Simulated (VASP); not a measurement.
Crystal: Si2Mo.

```
Si Mo
1.0
    -1.58322    1.58322    3.84780
     1.58322   -1.58322    3.84780
     1.58322    1.58322   -3.84780
Si Mo
2 1
Direct
  0.33482 0.33482 0.00000
  0.66518 0.66518 0.00000
  0.00000 0.00000 0.00000
```

* Program: VASP 6.6.1
* Task: relaxation of cell and atoms
* Functional: r2SCAN
* Potentials or basis: VASP PAW PBE potentials, release 64 (Si, Mo_sv)
* Cutoff: 600 eV
* k mesh: 8 × 8 × 8
* Occupations: gaussian, width 0.1 eV
* Spin: no spin polarisation

At the start: pressure 9.7 GPa; volume 12.86 Å³/atom.

Problem. Where does the relaxation end?

Solution. Over 6 steps the energy falls by 15.5 meV/atom and the volume is 13.37 Å³/atom (+4.0 %); space group I4/mmm (No. 139, to 0.1 Å) before and after.

Step by step:
```csv
step,energy change (eV),largest force (eV/Å),pressure (GPa),volume (Å³)
1,0.0000,0.0222,9.67,38.58
2,0.0921,0.2818,-13.61,43.07
3,-0.0460,0.0930,-0.18,40.15
4,-0.0461,0.0907,0.01,40.12
5,-0.0461,0.0885,0.19,40.09
6,-0.0464,0.0117,0.15,40.11
```

Final structure:
```cif
data_structure
_symmetry_space_group_name_H-M 'P 1'
_symmetry_Int_Tables_number 1
_cell_length_a 4.5173
_cell_length_b 4.5173
_cell_length_c 4.5173
_cell_angle_alpha 138.462
_cell_angle_beta 138.462
_cell_angle_gamma 60.196
_cell_volume 40.11
loop_
_atom_site_label
_atom_site_type_symbol
_atom_site_fract_x
_atom_site_fract_y
_atom_site_fract_z
_atom_site_occupancy
Si1 Si 0.33525 0.33525 0.00000 1
Si2 Si 0.66475 0.66475 0.00000 1
Mo1 Mo 0.00000 0.00000 0.00000 1
```

Caveat: the PAW data sets were made with another functional, which shifts forces and pressure a little.

Time and hardware: the r2SCAN cell relaxation behind this (3 atoms in its input) needed 28 min on one MPI rank of Intel Xeon 8259CL. The command was `mpirun -np 1 vasp_std > vasp.out`. The host was shared with other jobs, which can slow a run.
